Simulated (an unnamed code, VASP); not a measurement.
**CoPtO2: VASP beside the unnamed code**

```xyz
4
Lattice="1.4051 0.8112 5.8989 -1.4051 0.8112 5.8989 0.0000 -1.6225 5.8989" Properties=species:S:1:pos:R:3 pbc="T T T"
Co    0.0000    0.0000    8.8483
Pt    0.0000    0.0000    0.0000
O     0.0000    0.0000   15.7104
O     0.0000    0.0000    1.9862
```

Alike in both runs: functional PBEsol; k mesh 18 × 18 × 18; occupations gaussian, width 0.1 eV; no spin polarisation.

The unnamed code relaxed the structure, and its values are those at the end. VASP's run is a single point on that final structure, the one shown.

```csv
,VASP,unnamed code
version,VASP 6.6.1,unnamed code
potentials or method,"VASP PAW PBE potentials, release 64 (Co, Pt, O)","scalar-relativistic, plane waves, PAW"
plane-wave cutoff (eV),520,420
valence electrons in the cell,31,47
```

VASP gave:

* gap on the k mesh at the Fermi level (eV): none
* pressure (GPa): 0.2

Question: Estimate the unnamed code's values.

Answer: gap on the k mesh at the Fermi level (eV): none; pressure (GPa): 0.0.

VASP's potentials were made for PBE, not for PBEsol. A gap of «none» marks a metal or a gap that the smearing closes. The functional is the same, so the differences come from potentials, cutoffs and numerics. VASP's potentials hold 31 valence electrons a cell and the unnamed code's 47, so a difference there can come from the potentials and not from the codes.

Neither program's run includes spin-orbit coupling.

Time and hardware:

- unnamed code: 282 s of wall time on 1 thread of an Arm Neoverse V2, started by `dft run input.yaml --threads 1 --pin off --max-ram 2560MiB --backend cpu --events-out ev --progress --plain --runs-dir out`.

Each time is that of a single run on a shared host, so it is rough. The unnamed code's time covers its whole relaxation, of 8 steps. The unnamed code was a development build.
